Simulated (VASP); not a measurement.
# Mo12S in VASP: single point with PBE

Aim: the single point of Mo12S with PBE.

All numbers are computed with VASP 6.6.1; they aren't measurements. Logs are shortened: lines on timing, memory, paths and dates and some standing lists are left out, and cuts for length are marked.

### 1 The cell of the first run

The cell holds a slab with vacuum, 13 atoms: a = 5.474 Å, b = 5.474 Å, c = 19.808 Å, α = 90.00°, β = 90.00°, γ = 109.47°.

### 2 Single point, PBE

INCAR

```
SYSTEM = Mo12S
PREC = Accurate ; ENCUT = 520
EDIFF = 1E-6 ; ISMEAR = 0
SIGMA = 0.1 ; LREAL = .FALSE.
LASPH = .TRUE. ; NELM = 60
ALGO = Normal ; ISIF = 2
LWAVE = .FALSE. ; LCHARG = .TRUE.
LDIPOL = .TRUE. ; IDIPOL = 3
DIPOL = 0.5 0.5 0.326 ; GGA = PE
LELF = .TRUE. ; LVHAR = .TRUE.
LVACPOTAV = .TRUE. ; NBANDS = 99
```

KPOINTS

```
Automatic mesh
0
G
  5 5 1
  0 0 0
```

POSCAR

```
Mo12S
1.0
    5.4740909335      0.0000000000      0.0000000000
   -1.8246969778      5.1610224265      0.0000000000
    0.0000000000      0.0000000000     19.8082441086
Mo S
12 1
Direct
    0.2500000000      0.2500000000      0.2019361221
    0.2500000000      0.7500000000      0.2019361221
    0.7500000000      0.2500000000      0.2019361221
    0.7500000000      0.7500000000      0.2019361221
    0.0000000000      0.0000000000      0.3106875862
    0.0000000000      0.5000000000      0.3106875862
    0.5000000000      0.0000000000      0.3106875862
    0.5000000000      0.5000000000      0.3106875862
    0.2500000000      0.2500000000      0.4194336491
    0.2500000000      0.7500000000      0.4194336491
    0.7500000000      0.2500000000      0.4194336491
    0.7500000000      0.7500000000      0.4194336491
    0.3333333333      0.5000000000      0.5133946494
```

Potentials or basis: VASP PAW PBE potentials, release 64 (Mo_sv, S).

On the command line:

```
cat potpaw_PBE.64/Mo_sv/POTCAR potpaw_PBE.64/S/POTCAR > POTCAR
mpirun -np 1 vasp_std > vasp.out
```

OUTCAR:

```text
SYSTEM = Mo12S
   PREC = Accurate
   ENCUT = 520
   EDIFF = 1E-6
   ISMEAR = 0
   LREAL = .FALSE.
   LASPH = .TRUE.
   NELM = 60
   ISIF = 2
   GGA = PE

 ion  position               nearest neighbor table
   1  0.250  0.250  0.202-   5 2.67   8 2.67   2 2.74   2 2.74   3 2.74   3 2.74   7 3.10   6 3.10
                             4 3.16   4 3.16
   2  0.250  0.750  0.202-   6 2.67   7 2.67   1 2.74   1 2.74   4 2.74   4 2.74   5 3.10   8 3.10
                             3 3.16   3 3.16
   3  0.750  0.250  0.202-   6 2.67   7 2.67   4 2.74   4 2.74   1 2.74   1 2.74   5 3.10   8 3.10
                             2 3.16   2 3.16
   4  0.750  0.750  0.202-   5 2.67   8 2.67   3 2.74   3 2.74   2 2.74   2 2.74   7 3.10   6 3.10
                             1 3.16   1 3.16
   5  0.000  0.000  0.311-   9 2.67  12 2.67   1 2.67   4 2.67   6 2.74   6 2.74   7 2.74   7 2.74
                            11 3.10  10 3.10   3 3.10   2 3.10   8 3.16   8 3.16
   6  0.000  0.500  0.311-  10 2.67  11 2.67   2 2.67   3 2.67   5 2.74   5 2.74   8 2.74   8 2.74
                             9 3.10  12 3.10   1 3.10   4 3.10   7 3.16   7 3.16
   7  0.500  0.000  0.311-  10 2.67  11 2.67   2 2.67   3 2.67   8 2.74   8 2.74   5 2.74   5 2.74
                             9 3.10  12 3.10   1 3.10   4 3.10   6 3.16   6 3.16
   8  0.500  0.500  0.311-   9 2.67  12 2.67   1 2.67   4 2.67   7 2.74   7 2.74   6 2.74   6 2.74
                            11 3.10  10 3.10   3 3.10   2 3.10   5 3.16   5 3.16
   9  0.250  0.250  0.419-  13 2.26   8 2.67   5 2.67  10 2.74  10 2.74  11 2.74  11 2.74   6 3.10
                             7 3.10  12 3.16  12 3.16
  10  0.250  0.750  0.419-  13 2.44   7 2.67   6 2.67   9 2.74   9 2.74  12 2.74  12 2.74   8 3.10
                             5 3.10  11 3.16  11 3.16
  11  0.750  0.250  0.419-   6 2.67   7 2.67  12 2.74  12 2.74   9 2.74   9 2.74   5 3.10   8 3.10
                            10 3.16  10 3.16
  12  0.750  0.750  0.419-   5 2.67   8 2.67  11 2.74  11 2.74  10 2.74  10 2.74  13 2.91   6 3.10
                             7 3.10   9 3.16   9 3.16
  13  0.333  0.500  0.513-   9 2.26  10 2.44  12 2.91

  LATTYP: Found a base centered orthorhombic cell.
 ALAT       =     6.3209357480
 B/A-ratio  =     1.4142135624
 C/A-ratio  =     3.1337518523

  Lattice vectors:

 A1 = (   5.4740909335,   0.0000000000,   0.0000000000)
 A2 = (  -1.8246969778,   5.1610224265,   0.0000000000)
 A3 = (   0.0000000000,   0.0000000000,  19.8082441086)

Analysis of symmetry for initial positions (statically):
=====================================================================
 Subroutine PRICEL returns:
 Original cell was already a primitive cell.

 Routine SETGRP: Setting up the symmetry group for a
 base centered orthorhombic supercell.

 Subroutine GETGRP returns: Found  1 space group operations
 (whereof  1 operations were pure point group operations)
 out of a pool of  8 trial point group operations.

The static configuration has the point symmetry C_1 .

Analysis of symmetry for dynamics (positions and initial velocities):
=====================================================================
 Subroutine PRICEL returns:
 Original cell was already a primitive cell.

 Routine SETGRP: Setting up the symmetry group for a
 base centered orthorhombic supercell.

 Subroutine GETGRP returns: Found  1 space group operations
 (whereof  1 operations were pure point group operations)
 out of a pool of  8 trial point group operations.

The dynamic configuration has the point symmetry C_1 .

 Subroutine INISYM returns: Found  1 space group operations
 (whereof  1 operations are pure point group operations),
 and found     1 'primitive' translations

----------------------------------------------------------------------------------------

                                     Primitive cell

  volume of cell :     559.6207

  direct lattice vectors                    reciprocal lattice vectors
     5.474090934  0.000000000  0.000000000     0.182678734  0.064586686  0.000000000
    -1.824696978  5.161022426  0.000000000     0.000000000  0.193760057  0.000000000
     0.000000000  0.000000000 19.808244109     0.000000000  0.000000000  0.050484031

  length of vectors
     5.474090934  5.474090933 19.808244109     0.193760057  0.193760057  0.050484031

  position of ions in fractional coordinates (direct lattice)
     0.250000000  0.250000000  0.201936122
     0.250000000  0.750000000  0.201936122
     0.750000000  0.250000000  0.201936122
     0.750000000  0.750000000  0.201936122
     0.000000000  0.000000000  0.310687586
     0.000000000  0.500000000  0.310687586
     0.500000000  0.000000000  0.310687586
     0.500000000  0.500000000  0.310687586
     0.250000000  0.250000000  0.419433649
     0.250000000  0.750000000  0.419433649
     0.750000000  0.250000000  0.419433649
     0.750000000  0.750000000  0.419433649
     0.333333333  0.500000000  0.513394649

  ion indices of the primitive-cell ions
   primitive index   ion index
                 1           1
                 2           2
                 3           3
                 4           4
                 5           5
                 6           6
                 7           7
                 8           8
                 9           9
                10          10
                11          11
                12          12
                13          13

----------------------------------------------------------------------------------------

 KPOINTS: Automatic mesh

Automatic generation of k-mesh.
 Grid dimensions read from file:
 generate k-points for:    5    5    1

 Generating k-lattice:

  Cartesian coordinates                     Fractional coordinates (reciprocal lattice)
     0.036535747  0.012917337  0.000000000     0.200000000 -0.000000000  0.000000000
     0.000000000  0.038752011  0.000000000     0.000000000  0.200000000  0.000000000
     0.000000000  0.000000000  0.050484031     0.000000000  0.000000000  1.000000000

  Length of vectors
     0.038752011  0.038752011  0.050484031

  Shift w.r.t. Gamma in fractional coordinates (k-lattice)
     0.000000000  0.000000000  0.000000000

 Subroutine IBZKPT returns following result:
 ===========================================

 Found     13 irreducible k-points:

 Following reciprocal coordinates:
            Coordinates               Weight
  0.000000  0.000000  0.000000      1.000000
  0.200000 -0.000000  0.000000      2.000000
  0.000000  0.200000  0.000000      2.000000
  0.400000  0.000000  0.000000      2.000000
  0.000000  0.400000  0.000000      2.000000
  0.200000  0.200000  0.000000      2.000000
  0.400000  0.200000  0.000000      2.000000
  0.200000  0.400000  0.000000      2.000000
 -0.400000  0.200000  0.000000      2.000000
  0.200000 -0.400000  0.000000      2.000000
 -0.200000  0.200000  0.000000      2.000000
  0.400000  0.400000  0.000000      2.000000
 -0.400000  0.400000  0.000000      2.000000
   k-points           NKPTS =     13   k-points in BZ     NKDIM =     13   number of bands    NBANDS=     99
   number of dos      NEDOS =    301   number of ions     NIONS =     13
   total plane-waves  NPLWV = 264600
   dimension x,y,z NGX =    42 NGY =   42 NGZ =  150
   dimension x,y,z NGXF=    84 NGYF=   84 NGZF=  300
   ions per type =              12   1
   NGX,Y,Z   is equivalent  to a cutoff of  12.76, 12.76, 12.59 a.u.
   NGXF,Y,Z  is equivalent  to a cutoff of  25.51, 25.51, 25.18 a.u.
 SYSTEM =  Mo12S
   PREC   = accura    normal or accurate (medium, high low for compatibility)
   ISTART =      0    job   : 0-new  1-cont  2-samecut
   ICHARG =      2    charge: 1-file 2-atom 10-const
   ISPIN  =      1    spin polarized calculation?
   LNONCOLLINEAR =      F non collinear calculations
   LSORBIT =      F    spin-orbit coupling
   LASPH  =      T    aspherical Exc in radial PAW
   ENCUT  =  520.0 eV  38.22 Ry    6.18 a.u.  10.18 10.18 36.83*2*pi/ulx,y,z
   NELM   =     60;   NELMIN=  2; NELMDL= -5     # of ELM steps
   EDIFF  = 0.1E-05   stopping-criterion for ELM
   LREAL  =      F    real-space projection
   EDIFFG = 0.1E-04   stopping-criterion for IOM
   NSW    =      0    number of steps for IOM
   IBRION =     -1    ionic relax: 0-MD 1-quasi-New 2-CG
   NFREE  =      0    steps in history (QN), initial steepest desc. (CG)
   ISIF   =      2    stress and relaxation
   ISYM   =      2    0-nonsym 1-usesym 2-fastsym
   POTIM  = 0.5000    time-step for ionic-motion
   TEBEG  =    0.0;   TEEND  =   0.0 temperature during run
   PSTRESS=    0.0 pullay stress
   NELECT =     174.0000    total number of electrons
   NUPDOWN=      -1.0000    fix difference up-down
   EMIN   =  10.00;   EMAX   =-10.00  energy-range for DOS
   EFERMI =   0.00;   METHOD = LEGACY
   ISMEAR =     0;   SIGMA  =   0.10  broadening in eV -4-tet -1-fermi 0-gaus
   EFERMI_NEDOS =   21; number of points for ismear=-14 and -15
   IALGO  =     38    algorithm
   IMIX   =      4    mixing-type and parameters
     AMIX     =   0.40;   BMIX     =  1.00
     AMIX_MAG =   1.60;   BMIX_MAG =  1.00
  volume/ion in A,a.u.               =      43.05       290.50
  Fermi-wavevector in a.u.,A,eV,Ry     =   1.109073  2.095843 16.735740  1.230042
  Thomas-Fermi vector in A             =   2.245608
   LORBIT       =      0    0 simple, 1 ext, 2 COOP (PROOUT), +10 PAW based schemes
   GGA     = PE    functional components
   LHFCALC =     F    Hartree Fock is set to
   AEXX    =    0.0000 exact exchange contribution
   IVDW    =     0    specifies the selected vdW correction
   LEPSILON=     F    determine dielectric tensor
   LRPA    =     F    only Hartree local field effects (RPA)
 non-spin polarized calculation
 Gauss-broadening in eV      SIGMA  =   0.10
  energy-cutoff  :      520.00
  volume of cell :      559.62
 maximum number of plane-waves:     15102
 NGX is ok and might be reduce to    42

 dipolmoment           0.000000      0.000000     -0.025689 electrons x Angstroem

 number of electron     173.9999988 magnetization

 dipolmoment           0.000000      0.000000      0.055707 electrons x Angstroem

 Free energy of the ion-electron system (eV)
  ---------------------------------------------------
  ext. energy  EPLUGINS =         0.00000000
  ---------------------------------------------------
  free energy    TOTEN  =      -127.76027443 eV

  energy without entropy =     -127.70071125  energy(sigma->0) =     -127.73049284

 E-fermi :   1.4412     XC(G=0):  -5.8036

 val. band max:        1.4408632573   @ k =   0.4000   0.2000   0.0000
 cond. band min:       1.4436219916   @ k =   0.2000   0.4000   0.0000
 fundamental gap:      0.0027587343
 Fermi energy:         1.4411774370

 k-point     1 :       0.0000    0.0000    0.0000
  band No.  band energies     occupation
      1     -59.8081      2.00000
      2     -59.6259      2.00000
      3     -59.6099      2.00000
      4     -59.5939      2.00000
      5     -59.5596      2.00000
      6     -59.5174      2.00000
[... 91 lines left out ...]
     98       3.1211      0.00000
     99       3.1519      0.00000

 k-point     2 :       0.2000   -0.0000    0.0000
  band No.  band energies     occupation
      1     -59.7915      2.00000
      2     -59.6411      2.00000
      3     -59.6106      2.00000
      4     -59.5845      2.00000
      5     -59.5644      2.00000
      6     -59.5163      2.00000
[... 1213 lines left out ...]
     98       2.3089      0.00000
     99       2.3826      0.00000

------------------------ aborting loop because EDIFF is reached ----------------------------------------

  FORCE on cell =-STRESS in cart. coord.  units (eV):
  Direction    XX          YY          ZZ          XY          YZ          ZX
  --------------------------------------------------------------------------------------
  -------------------------------------------------------------------------------------
  Total       -9.3630718     -7.3519775      2.4107738     -0.6001876      1.6078794      1.2900567
  in kB      -26.8061969    -21.0484935      6.9019740     -1.7183192      4.6033109      3.6933941
  external PRESSURE =     -13.6509055 kB  Pullay stress =       0.0000000 kB

 VOLUME and BASIS-vectors are now :
 -----------------------------------------------------------------------------
  energy-cutoff  :      520.00
  volume of cell :      559.62
      direct lattice vectors                 reciprocal lattice vectors
     5.474090934  0.000000000  0.000000000     0.182678734  0.064586686  0.000000000
    -1.824696978  5.161022426  0.000000000     0.000000000  0.193760057  0.000000000
     0.000000000  0.000000000 19.808244109     0.000000000  0.000000000  0.050484031

 POSITION                                       TOTAL-FORCE (eV/Angst)
 -----------------------------------------------------------------------------------
      0.91235      1.29026      4.00000        -0.046529     -0.105395      0.074255
      0.00000      3.87077      4.00000        -0.043138      0.037318     -0.137678
      3.64939      1.29026      4.00000        -0.001782     -0.065107     -0.132164
      2.73705      3.87077      4.00000         0.005372      0.271794      0.190330
      0.00000      0.00000      6.15418        -0.035727     -0.230304     -0.770342
     -0.91235      2.58051      6.15418         0.020502     -0.102082      0.000509
      2.73705      0.00000      6.15418        -0.014612      0.053881     -0.066195
      1.82470      2.58051      6.15418         0.045345      0.088521     -0.315541
      0.91235      1.29026      8.30824        -0.187633     -1.074381      0.044790
      0.00000      3.87077      8.30824        -0.479080      0.270373      0.720308
      3.64939      1.29026      8.30824         0.005084     -0.075211     -0.005420
      2.73705      3.87077      8.30824         0.220326     -0.034073      0.402172
      0.91235      2.58051     10.16945         0.511870      0.964664     -0.005023
 -----------------------------------------------------------------------------------
    total drift:                                0.000007     -0.000003      0.001422

  FREE ENERGIE OF THE ION-ELECTRON SYSTEM (eV)
  ---------------------------------------------------
  free  energy   TOTEN  =      -127.7602744296 eV

  energy  without entropy=     -127.7007112496  energy(sigma->0) =     -127.73049284

 vacuum level on the upper side and lower side of the slab         6.453         6.097
```

Run time: 77 min. Hardware: 1 thread of Intel Xeon 8259CL, shared host; peak memory 0.86 GiB.

Results:

```yaml
Free_energy: -127.7603 eV
Largest_force: 1.092 eV/Å
Band_gap_on_the_k_mesh: zero (bands 87 and 88 overlap by 1.52 eV)
```

Forces on the atoms (eV/Å):
```
Mo  -0.047 -0.105  0.074
Mo  -0.043  0.037 -0.138
Mo  -0.002 -0.065 -0.132
Mo   0.005  0.272  0.190
Mo  -0.036 -0.230 -0.770
Mo   0.021 -0.102  0.001
Mo  -0.015  0.054 -0.066
Mo   0.045  0.089 -0.316
Mo  -0.188 -1.074  0.045
Mo  -0.479  0.270  0.720
Mo   0.005 -0.075 -0.005
Mo   0.220 -0.034  0.402
S    0.512  0.965 -0.005
```

Levels at points of the mesh, in eV from the Fermi level:
```
           k point  band 84  band 85  band 86  band 87  band 88  band 89  band 90  band 91
(0.00, 0.00, 0.00)     0.19     0.54     0.88     0.97     1.25     1.31     1.34     1.36
```
